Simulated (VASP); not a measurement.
NaCl:

```
Na Cl
1.0
     0.00000    2.80188    2.80188
     2.80188    0.00000    2.80188
     2.80188    2.80188    0.00000
Na Cl
1 1
Direct
  0.00000 0.00000 0.00000
  0.50000 0.50000 0.50000
```

Base run:

* Program: VASP 6.6.1
* Functional: RPBE
* Potentials or basis: VASP PAW PBE potentials, release 64 (Na_pv, Cl)
* Cutoff: 500 eV
* k mesh: 8 × 8 × 8
* Occupations: gaussian, width 0.02 eV
* Spin: no spin polarisation

Its results: band gap on the k mesh 5.51 eV; pressure 3.2 GPa.

The run is repeated on the same cell with these changes: functional from RPBE to PBEsol. What comes out?

Band gap on the k mesh 5.00 eV; pressure 0.0 GPa.

PBEsol binds more tightly than RPBE, so the same cell stands under less pressure.

Caveats: the PAW data sets were made with another functional, which shifts forces and pressure a little; the cell stands under pressure (at least some runs).

A k mesh can miss the band edges.

Wall time of the runs with 2 atoms in the input: PBEsol single point, 21 s; RPBE single point, 22 s. They ran on one MPI rank of Intel Xeon Platinum 8375C (Ice Lake). The times give a sense of scale, and aren't a controlled comparison. The hosts were shared, so the times are rough.
